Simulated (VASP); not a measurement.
# Zn3Rh (I4/mmm) in VASP: single point with LDA

Aim: the single point of Zn3Rh with LDA.

All numbers are computed with VASP 6.6.1; they aren't measurements. Logs are shortened: lines on timing, memory, paths and dates and some standing lists are left out, and cuts for length are marked.

### 1 The cell of the first run

The structure is tetragonal, space group I4/mmm (No. 139). Conventional cell: a = 3.667 Å, b = 3.667 Å, c = 8.041 Å, α = 90.00°, β = 90.00°, γ = 90.00°. Within 3.4 Å of Zn (site symmetry -4m2) lie 8 Zn at 2.59 to 2.72 Å and 4 Rh at 2.72 Å. Zn (site symmetry 4/mmm) has 4 Rh at 2.59 Å and 8 Zn at 2.72 Å within 3.4 Å. Within 3.4 Å of Rh (site symmetry 4/mmm) lie 12 Zn at 2.59 to 2.72 Å.

### 2 Single point, LDA

Contents of INCAR:

```
ALGO = Normal ; EDIFF = 1E-6
ENCUT = 620 ; GGA = CA
GGA_COMPAT = F ; ISIF = 2
ISMEAR = 0 ; LASPH = T
LCHARG = F ; LREAL = F
LWAVE = F ; NBANDS = 34
NELM = 120 ; PREC = Accurate
SIGMA = 0.1
```

Contents of KPOINTS:

```
k-points
0
Gamma
  8 8 8
```

Contents of POSCAR:

```
Zn3Rh
1.0
   -1.8336455200      1.8336455200      4.0204518800
    1.8336455200     -1.8336455200      4.0204518800
    1.8336455200      1.8336455200     -4.0204518800
Zn Rh
3 1
Direct
    0.7500000000      0.2500000000      0.5000000000
    0.2500000000      0.7500000000      0.5000000000
    0.5000000000      0.5000000000      0.0000000000
    0.0000000000      0.0000000000      0.0000000000
```

Potentials or basis: VASP PAW LDA potentials, release 64 (Zn, Rh_sv_GW).

On the command line:

```bash
> cat potpaw_LDA.64/Zn/POTCAR potpaw_LDA.64/Rh_sv_GW/POTCAR > POTCAR
> mpirun -np 1 vasp_std > vasp.out
```

OUTCAR:

```text
EDIFF = 1E-6
   ENCUT = 620
   GGA = CA
   ISIF = 2
   ISMEAR = 0
   LASPH = T
   LREAL = F
   NELM = 120
   PREC = Accurate

 ion  position               nearest neighbor table
   1  0.750  0.250  0.500-   2 2.59   2 2.59   2 2.59   2 2.59   3 2.72   3 2.72   4 2.72   4 2.72
                             4 2.72   3 2.72   4 2.72   3 2.72
   2  0.250  0.750  0.500-   1 2.59   1 2.59   1 2.59   1 2.59   4 2.72   4 2.72   3 2.72   3 2.72
                             4 2.72   3 2.72   4 2.72   3 2.72
   3  0.500  0.500  0.000-   4 2.59   4 2.59   4 2.59   4 2.59   2 2.72   2 2.72   1 2.72   1 2.72
                             2 2.72   1 2.72   2 2.72   1 2.72
   4  0.000  0.000  0.000-   3 2.59   3 2.59   3 2.59   3 2.59   1 2.72   1 2.72   2 2.72   2 2.72
                             2 2.72   1 2.72   2 2.72   1 2.72

  LATTYP: Found a body centered tetragonal cell.
 ALAT       =     3.6672910400
 C/A-ratio  =     2.1926003888

  Lattice vectors:

 A1 = (  -1.8336455200,   1.8336455200,   4.0204518800)
 A2 = (   1.8336455200,  -1.8336455200,   4.0204518800)
 A3 = (   1.8336455200,   1.8336455200,  -4.0204518800)

Analysis of symmetry for initial positions (statically):
=====================================================================
 Subroutine PRICEL returns:
 Original cell was already a primitive cell.

 Routine SETGRP: Setting up the symmetry group for a
 body centered tetragonal supercell.

 Subroutine GETGRP returns: Found 16 space group operations
 (whereof 16 operations were pure point group operations)
 out of a pool of 16 trial point group operations.

The static configuration has the point symmetry D_4h.

Analysis of symmetry for dynamics (positions and initial velocities):
=====================================================================
 Subroutine PRICEL returns:
 Original cell was already a primitive cell.

 Routine SETGRP: Setting up the symmetry group for a
 body centered tetragonal supercell.

 Subroutine GETGRP returns: Found 16 space group operations
 (whereof 16 operations were pure point group operations)
 out of a pool of 16 trial point group operations.

The dynamic configuration has the point symmetry D_4h.

 Subroutine INISYM returns: Found 16 space group operations
 (whereof 16 operations are pure point group operations),
 and found     1 'primitive' translations

----------------------------------------------------------------------------------------

                                     Primitive cell

  volume of cell :      54.0712

  direct lattice vectors                    reciprocal lattice vectors
    -1.833645520  1.833645520  4.020451880     0.000000000  0.272680840  0.124364130
     1.833645520 -1.833645520  4.020451880     0.272680840  0.000000000  0.124364130
     1.833645520  1.833645520 -4.020451880     0.272680840  0.272680840  0.000000000

  length of vectors
     4.784197436  4.784197436  4.784197436     0.299701981  0.299701981  0.385628942

  position of ions in fractional coordinates (direct lattice)
     0.750000000  0.250000000  0.500000000
     0.250000000  0.750000000  0.500000000
     0.500000000  0.500000000  0.000000000
     0.000000000  0.000000000  0.000000000

  ion indices of the primitive-cell ions
   primitive index   ion index
                 1           1
                 2           2
                 3           3
                 4           4

----------------------------------------------------------------------------------------

 KPOINTS: k-points

Automatic generation of k-mesh.
 Grid dimensions read from file:
 generate k-points for:    8    8    8

 Generating k-lattice:

  Cartesian coordinates                     Fractional coordinates (reciprocal lattice)
     0.000000000  0.034085105  0.015545516     0.125000000  0.000000000  0.000000000
     0.034085105  0.000000000  0.015545516     0.000000000  0.125000000  0.000000000
     0.034085105  0.034085105  0.000000000     0.000000000  0.000000000  0.125000000

  Length of vectors
     0.037462748  0.037462748  0.048203618

  Shift w.r.t. Gamma in fractional coordinates (k-lattice)
     0.000000000  0.000000000  0.000000000

 Subroutine IBZKPT returns following result:
 ===========================================

 Found     59 irreducible k-points:

 Following reciprocal coordinates:
            Coordinates               Weight
  0.000000  0.000000  0.000000      1.000000
  0.125000 -0.000000  0.000000      8.000000
  0.250000 -0.000000  0.000000      8.000000
  0.375000 -0.000000  0.000000      8.000000
  0.500000 -0.000000  0.000000      4.000000
  0.125000  0.125000  0.000000      8.000000
[... 16 lines left out ...]
  0.250000  0.125000  0.125000     16.000000
  0.375000  0.125000  0.125000      8.000000
 [... further k-points ...]
   k-points           NKPTS =     59   k-points in BZ     NKDIM =     59   number of bands    NBANDS=     34
   number of dos      NEDOS =    301   number of ions     NIONS =      4
   total plane-waves  NPLWV =  64000
   dimension x,y,z NGX =    40 NGY =   40 NGZ =   40
   dimension x,y,z NGXF=    80 NGYF=   80 NGZF=   80
   ions per type =               3   1
   NGX,Y,Z   is equivalent  to a cutoff of  13.90, 13.90, 13.90 a.u.
   NGXF,Y,Z  is equivalent  to a cutoff of  27.80, 27.80, 27.80 a.u.
 SYSTEM =  unknown system
   PREC   = accura    normal or accurate (medium, high low for compatibility)
   ISTART =      0    job   : 0-new  1-cont  2-samecut
   ICHARG =      2    charge: 1-file 2-atom 10-const
   ISPIN  =      1    spin polarized calculation?
   LNONCOLLINEAR =      F non collinear calculations
   LSORBIT =      F    spin-orbit coupling
   LASPH  =      T    aspherical Exc in radial PAW
   ENCUT  =  620.0 eV  45.57 Ry    6.75 a.u.   9.71  9.71  9.71*2*pi/ulx,y,z
   NELM   =    120;   NELMIN=  2; NELMDL= -5     # of ELM steps
   EDIFF  = 0.1E-05   stopping-criterion for ELM
   LREAL  =      F    real-space projection
   EDIFFG = 0.1E-04   stopping-criterion for IOM
   NSW    =      0    number of steps for IOM
   IBRION =     -1    ionic relax: 0-MD 1-quasi-New 2-CG
   NFREE  =      0    steps in history (QN), initial steepest desc. (CG)
   ISIF   =      2    stress and relaxation
   ISYM   =      2    0-nonsym 1-usesym 2-fastsym
   POTIM  = 0.5000    time-step for ionic-motion
   TEBEG  =    0.0;   TEEND  =   0.0 temperature during run
   PSTRESS=    0.0 pullay stress
   NELECT =      53.0000    total number of electrons
   NUPDOWN=      -1.0000    fix difference up-down
   EMIN   =  10.00;   EMAX   =-10.00  energy-range for DOS
   EFERMI =   0.00;   METHOD = LEGACY
   ISMEAR =     0;   SIGMA  =   0.10  broadening in eV -4-tet -1-fermi 0-gaus
   EFERMI_NEDOS =   21; number of points for ismear=-14 and -15
   IALGO  =     38    algorithm
   IMIX   =      4    mixing-type and parameters
     AMIX     =   0.40;   BMIX     =  1.00
     AMIX_MAG =   1.60;   BMIX_MAG =  1.00
  volume/ion in A,a.u.               =      13.52        91.22
  Fermi-wavevector in a.u.,A,eV,Ry     =   1.626216  3.073103 35.981677  2.644579
  Thomas-Fermi vector in A             =   2.719212
   LORBIT       =      0    0 simple, 1 ext, 2 COOP (PROOUT), +10 PAW based schemes
   GGA     = CA    functional components
   LHFCALC =     F    Hartree Fock is set to
   AEXX    =    0.0000 exact exchange contribution
   IVDW    =     0    specifies the selected vdW correction
   LEPSILON=     F    determine dielectric tensor
   LRPA    =     F    only Hartree local field effects (RPA)
 non-spin polarized calculation
 Gauss-broadening in eV      SIGMA  =   0.10
  energy-cutoff  :      620.00
  volume of cell :       54.07
 maximum number of plane-waves:      1937
   NGX = 19   NGY = 19   NGZ = 19

 number of electron      52.9999990 magnetization

 Free energy of the ion-electron system (eV)
  ---------------------------------------------------
  ext. energy  EPLUGINS =         0.00000000
  ---------------------------------------------------
  free energy    TOTEN  =       -14.77356907 eV

  energy without entropy =      -14.76836390  energy(sigma->0) =      -14.77096648

 E-fermi :   4.9606     XC(G=0): -13.0339

 val. band max:        4.9328499135   @ k =  -0.2500  -0.3750   0.1250
 cond. band min:       4.9979122890   @ k =  -0.3750   0.5000   0.3750
 fundamental gap:      0.0650623754
 Fermi energy:         4.9606309489

 k-point     1 :       0.0000    0.0000    0.0000
  band No.  band energies     occupation
      1     -72.5297      2.00000
      2     -40.6926      2.00000
      3     -40.6926      2.00000
      4     -40.6809      2.00000
      5      -5.2110      2.00000
      6      -3.1475      2.00000
[... 26 lines left out ...]
     33      11.3678      0.00000
     34      13.5276      0.00000

 k-point     2 :       0.1250   -0.0000    0.0000
  band No.  band energies     occupation
      1     -72.5296      2.00000
      2     -40.6945      2.00000
      3     -40.6925      2.00000
      4     -40.6808      2.00000
      5      -4.9853      2.00000
      6      -3.0802      2.00000
[... 26 lines left out ...]
     33      13.0112      0.00000
     34      13.7235      0.00000

 k-point     3 :       0.2500   -0.0000    0.0000
  band No.  band energies     occupation
      1     -72.5294      2.00000
      2     -40.6994      2.00000
      3     -40.6924      2.00000
      4     -40.6807      2.00000
      5      -4.3395      2.00000
      6      -2.9345      2.00000
[... 26 lines left out ...]
     33      13.4230      0.00000
     34      14.3984      0.00000
[... 704 lines left out ...]
 k-point    23 :       0.2500    0.1250    0.1250
  band No.  band energies     occupation
      1     -72.5290      2.00000
      2     -40.7034      2.00000
      3     -40.6984      2.00000
      4     -40.6799      2.00000
      5      -3.2372      2.00000
      6      -2.9128      2.00000
[... 26 lines left out ...]
     33      14.4164      0.00000
     34      16.6366      0.00000

 k-point    24 :       0.3750    0.1250    0.1250
  band No.  band energies     occupation
      1     -72.5289      2.00000
      2     -40.7053      2.00000
      3     -40.6983      2.00000
      4     -40.6799      2.00000
      5      -3.0350      2.00000
      6      -2.9579      2.00000
[... 26 lines left out ...]
     33      14.7554      0.00000
     34      15.8313      0.00000

 [... further k-points ...]

------------------------ aborting loop because EDIFF is reached ----------------------------------------

  FORCE on cell =-STRESS in cart. coord.  units (eV):
  Direction    XX          YY          ZZ          XY          YZ          ZX
  --------------------------------------------------------------------------------------
  -------------------------------------------------------------------------------------
  Total       -2.3369138     -2.3369138     -2.2079781      0.0000000     -0.0000000      0.0000000
  in kB      -69.2448780    -69.2448780    -65.4243965      0.0000000     -0.0000000      0.0000000
  external PRESSURE =     -67.9713841 kB  Pullay stress =       0.0000000 kB

 VOLUME and BASIS-vectors are now :
 -----------------------------------------------------------------------------
  energy-cutoff  :      620.00
  volume of cell :       54.07
      direct lattice vectors                 reciprocal lattice vectors
    -1.833645520  1.833645520  4.020451880     0.000000000  0.272680840  0.124364130
     1.833645520 -1.833645520  4.020451880     0.272680840  0.000000000  0.124364130
     1.833645520  1.833645520 -4.020451880     0.272680840  0.272680840  0.000000000

 POSITION                                       TOTAL-FORCE (eV/Angst)
 -----------------------------------------------------------------------------------
      0.00000      1.83365      2.01023        -0.000000      0.000000      0.000000
      1.83365      0.00000      2.01023         0.000000     -0.000000     -0.000000
      0.00000      0.00000      4.02045         0.000000     -0.000000      0.000000
      0.00000      0.00000      0.00000         0.000000     -0.000000      0.000000
 -----------------------------------------------------------------------------------
    total drift:                               -0.000000     -0.000000      0.000000

  FREE ENERGIE OF THE ION-ELECTRON SYSTEM (eV)
  ---------------------------------------------------
  free  energy   TOTEN  =       -14.7735690669 eV

  energy  without entropy=      -14.7683638992  energy(sigma->0) =      -14.77096648
```

It took 2.9 min on 1 thread of Intel Xeon Platinum 8488C (Sapphire Rapids), shared host; peak memory 0.3 GiB.

What came out:

| Item | Value |
| --- | --- |
| Free energy | -14.7736 eV |
| Pressure | -6.8 GPa |
| Band gap on the k mesh | zero (an odd number of electrons rules out a gap without spin polarisation) |

Caveat: the cell stands under tension.

The gap in the log of VASP goes by the Fermi energy; the results here count the filled bands.